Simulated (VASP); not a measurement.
Runs of VASP 6.6.1 on Cd. The structure is that of space group Pm-3m (No. 221), or close to it. The cells are those of the table. The cell was generated, and may not be a known phase.

```tsv
task	cell	k mesh	cutoff (eV)	gap on the mesh (eV)	pressure (GPa)	relaxed volume (Å³/atom)
single point	a = 3.007 Å, 1 atom	6 × 6 × 6	520	none	(b)	-
single point	a = 2.716, b = 2.716, c = 2.721 Å, 1 atom	6 × 6 × 6	520	none	21.5	-
relaxation of cell and atoms	relaxed from a = 3.007 Å, 1 atom	18 × 18 × 18	600	none	0.0	27.03
relaxation of cell and atoms	relaxed from a = 2.716, b = 2.716, c = 2.721 Å, 1 atom	6 × 6 × 6	600	none	0.0	(a)
single point	a = 2.997 Å, 1 atom	18 × 18 × 18	520	none	0.2	-
```

Alike in all rows: level PBE; potentials or basis VASP PAW PBE potentials, release 64 (Cd); no spin polarisation; smearing gaussian 0.1 eV.

Problem. Estimate the missing entries.

Solution. (a) 27.49; (b) 0.3.

Caveats: some runs use coarse meshes; the volume moved by over 15 % at a fixed basis, so the end points are rough (at least some runs).

A k mesh can miss the band edges, and the runs leave out spin-orbit coupling on Cd.

A gap of «none» marks levels without a gap at the run's occupations.

Wall-clock times: PBE single point (3 runs), 6.6 to 42 s each; PBE cell relaxation (2 runs), 29 to 85 s each. They ran on one MPI rank of Intel Xeon 8259CL. Launch command: `mpirun -np 1 vasp_std > vasp.out`. Each time covers all that its run computed. The hosts were shared with other jobs, which can slow a run.
